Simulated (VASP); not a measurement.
# Be (P6_3/mmc) in VASP: notebook, part 2 of 2

VASP 6.6.1.

## Step 4: Relaxation of cell and atoms, PBE+D3(BJ)

This run uses another cell than the first one, of 8.11 Å³/atom.

INCAR reads:

```
PREC = Accurate ; ENCUT = 600
EDIFF = 1E-7 ; ISMEAR = 0
SIGMA = 0.1 ; LREAL = F
LASPH = T ; NELM = 120
ALGO = Normal ; ISIF = 3
LWAVE = F ; LCHARG = F
GGA = PE ; IVDW = 12
IBRION = 2 ; NSW = 100
EDIFFG = -0.05 ; GGA_COMPAT = F
NELMIN = 4
```

KPOINTS reads:

```
Automatic mesh
0
Gamma
  9 9 6
```

POSCAR reads:

```
Be
1.0
    2.2858000000      0.0000000000      0.0000000000
   -1.1429000000      1.9795608700      0.0000000000
    0.0000000000      0.0000000000      3.5843000000
Be
2
Direct
    0.3333333300      0.6666666700      0.2500000000
    0.6666666700      0.3333333300      0.7500000000
```

Potentials or basis: VASP PAW PBE potentials, release 64 (Be).

The run is started by

```console
$ cat potpaw_PBE.64/Be/POTCAR > POTCAR
$ mpirun -np 1 vasp_std > vasp.out
```

OUTCAR:

```text
PREC = Accurate
   ENCUT = 600
   EDIFF = 1E-7
   ISMEAR = 0
   LREAL = F
   LASPH = T
   NELM = 120
   ISIF = 3
   GGA = PE
   IVDW = 12
   IBRION = 2
   NSW = 100
   EDIFFG = -0.05
   NELMIN = 4
 IVDW          = 12

 ion  position               nearest neighbor table
   1  0.333  0.667  0.250-   2 2.23   2 2.23   2 2.23   2 2.23   2 2.23   2 2.23
   2  0.667  0.333  0.750-   1 2.23   1 2.23   1 2.23   1 2.23   1 2.23   1 2.23

  LATTYP: Found a hexagonal cell.
 ALAT       =     2.2858000000
 C/A-ratio  =     1.5680724473

  Lattice vectors:

 A1 = (   2.2858000000,   0.0000000000,   0.0000000000)
 A2 = (  -1.1429000000,   1.9795608700,   0.0000000000)
 A3 = (   0.0000000000,   0.0000000000,   3.5843000000)

Analysis of symmetry for initial positions (statically):
=====================================================================
 Subroutine PRICEL returns:
 Original cell was already a primitive cell.

 Routine SETGRP: Setting up the symmetry group for a
 hexagonal supercell.

 Subroutine GETGRP returns: Found 24 space group operations
 (whereof 12 operations were pure point group operations)
 out of a pool of 24 trial point group operations.

The static configuration has the point symmetry D_3d.
 The point group associated with its full space group is D_6h.

Analysis of symmetry for dynamics (positions and initial velocities):
[... 150 lines left out ...]

--------------------------------------- Ionic step        1  -------------------------------------------

 number of electron       4.0000000 magnetization

 Free energy of the ion-electron system (eV)
  ---------------------------------------------------
  ext. energy  EPLUGINS =         0.00000000
  ---------------------------------------------------
  free energy    TOTEN  =        -7.54742218 eV

  energy without entropy =       -7.54671000  energy(sigma->0) =       -7.54706609

------------------------ aborting loop because EDIFF is reached ----------------------------------------

 Edisp (eV)   -0.69172

 E8    (eV) :    -0.2394
[... 71 lines left out ...]
--------------------------------------- Ionic step        3  -------------------------------------------

 number of electron       4.0000000 magnetization

 Free energy of the ion-electron system (eV)
  ---------------------------------------------------
  ext. energy  EPLUGINS =         0.00000000
  ---------------------------------------------------
  free energy    TOTEN  =        -7.52841330 eV

  energy without entropy =       -7.52776094  energy(sigma->0) =       -7.52808712

 E-fermi :   7.2087     XC(G=0): -10.7986

 val. band max:        6.9966065750   @ k =   0.3333   0.1111   0.0000
 cond. band min:       7.2386079074   @ k =   0.3333   0.0000   0.0000
 fundamental gap:      0.2420013324
 Fermi energy:         7.2086766039

 k-point     1 :       0.0000    0.0000    0.0000
  band No.  band energies     occupation
      1      -4.1605      2.00000
      2       2.9684      2.00000
      3       9.0224      0.00000
      4      24.0251      0.00000
      5      24.0251      0.00000
      6      27.0516      0.00000
[... 199 lines left out ...]
 k-point    24 :       0.3333    0.3333    0.1667
  band No.  band energies     occupation
      1       5.1670      2.00000
      2       6.3941      2.00000
      3       6.3941      2.00000
      4      12.8312      0.00000
      5      14.4201      0.00000
      6      14.4201      0.00000

 [... further k-points ...]

------------------------ aborting loop because EDIFF is reached ----------------------------------------

 Edisp (eV)   -0.75452

 E8    (eV) :    -0.2616
[... 25 lines left out ...]
  FREE ENERGIE OF THE ION-ELECTRON SYSTEM (eV)
  ---------------------------------------------------
  free  energy   TOTEN  =        -8.2829370321 eV

  energy  without entropy=       -8.2822846728  energy(sigma->0) =       -8.28261085

 reached required accuracy - stopping structural energy minimisation
```

CONTCAR:

```text
Be
   1.00000000000000
     2.2279519694139287    0.0000000000000000    0.0000000000000000
    -1.1139759847069644    1.9294630057994757    0.0000000000000000
    -0.0000000000000000   -0.0000000000000000    3.4697308000040610
  Be
     2
Direct
     0.3333333300000021    0.6666666699999979    0.2500000000000000
     0.6666666699999979    0.3333333300000021    0.7500000000000000

  0.00000000E+00  0.00000000E+00  0.00000000E+00
  0.00000000E+00  0.00000000E+00  0.00000000E+00
```

It took 6.7 s on 1 thread of Intel Xeon Platinum 8375C at 2.90GHz (Ice Lake), shared host; peak memory 0.13 GiB.

Results:

| Quantity | Value |
| --- | --- |
| Free energy | -8.2829 eV |
| Relaxed volume | 7.46 Å³/atom |
| Relaxed cell | a = 2.228 Å, b = 2.228 Å, c = 3.470 Å, α = 90.00°, β = 90.00°, γ = 120.00° |
| Space group after relaxing (to 0.1 Å) | P6_3/mmc (No. 194) |
| Energy gained by relaxing | 21.9 meV/atom |
| Ionic steps | 3 |
| Pressure after relaxing | -0.2 GPa |
| Band gap on the k mesh | zero (bands 2 and 3 overlap by 2.33 eV) |
| Dispersion energy per atom | -0.377 eV |

Step by step:
```tsv
step	energy change (eV)	largest force (eV/Å)	pressure (GPa)	volume (Å³)
1	0.0000	0.0000	-9.94	16.22
2	-0.0431	0.0000	-1.48	15.07
3	-0.0438	0.0000	-0.15	14.92
```

Final structure:
```
CELL_PARAMETERS angstrom
2.22795 0.00000 0.00000
-1.11398 1.92946 0.00000
0.00000 0.00000 3.46973
ATOMIC_POSITIONS crystal
Be 0.33333 0.66667 0.25000
Be 0.66667 0.33333 0.75000
```

Levels at points of the mesh, in eV from the Fermi level:
| k point | band 1 | band 2 | band 3 | band 4 | band 5 | band 6 |
| --- | --- | --- | --- | --- | --- | --- |
| (0.00, 0.00, 0.00) | -11.37 | -4.24 | 1.81 | 16.82 | 16.82 | 19.84 |
| (0.00, 0.00, 0.50) | -9.13 | -9.13 | 11.85 | 11.85 | 18.60 | 18.60 |

## Step 5: Overview

| task | cell | gap on the mesh (eV) | pressure (GPa) |
| --- | --- | --- | --- |
| single point | a = 2.224, b = 2.224, c = 3.474 Å, angles 90.0, 90.0, 120.0°, 2 atoms | none | 0.2 |
| single point | a = 2.286, b = 2.286, c = 3.584 Å, angles 90.0, 90.0, 120.0°, 2 atoms | none | -9.9 |
| relaxation of cell and atoms | relaxed from a = 2.286, b = 2.286, c = 3.584 Å, angles 90.0, 90.0, 120.0°, 2 atoms | none | -0.2 |

Alike in all rows: level PBE+D3(BJ); potentials or basis VASP PAW PBE potentials, release 64 (Be); no spin polarisation; k mesh 9 × 9 × 6; cutoff (eV) 600; smearing gaussian 0.1 eV.

Caveats: some runs use coarse meshes; the cell stands under tension (at least some runs).

Absolute energies hang on the potentials; compare differences alone.

The gap in the log of VASP goes by the Fermi energy; the results here count the filled bands.